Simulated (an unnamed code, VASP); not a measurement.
PbSe: VASP beside the unnamed code

```
Pb Se
1.0
     0.00000    3.21951    3.21951
     3.21951    0.00000    3.21951
     3.21951    3.21951    0.00000
Pb Se
1 1
Direct
  0.00000 0.00000 0.00000
  0.25000 0.25000 0.25000
```

Alike in both runs: task relaxation of cell and atoms; functional PBE; k mesh 11 × 11 × 11; occupations fermi-dirac, width 0.08 eV; no spin polarisation.

|  | VASP | unnamed code |
| --- | --- | --- |
| version | VASP 6.6.1 | unnamed code |
| potentials or method | VASP PAW PBE potentials, release 64 (Pb_d, Se) | PAW with the unnamed code's default frozen-core files, scalar-relativistic |
| plane-wave cutoff (eV) | 600 | 420 |
| valence electrons in the cell | 20 | 30 |

```tsv
	VASP	unnamed code	unnamed code less VASP
relaxed volume (Å³/atom)	41.03	41.08	+0.042
relaxed cell length with the largest relative difference (Å)	4.878	4.880	+0.0017
```

VASP's potentials hold 20 valence electrons a cell and the unnamed code's 30, so a difference there can come from the potentials and not from the codes.

Spin-orbit coupling is off throughout. Noted on VASP's run: the volume moved by over 15 %.

How long it took:

- unnamed code: 36 s of wall time on 1 thread (processor not recorded), started by `dft run input.yaml --threads 1 --pin off --max-ram 2048MiB --backend cpu --events-out ev --progress --plain --runs-dir out`.

Each run was timed once on a host shared with other jobs, which can slow it. The unnamed code's time covers its whole relaxation, of 5 steps. The unnamed code was a development build.
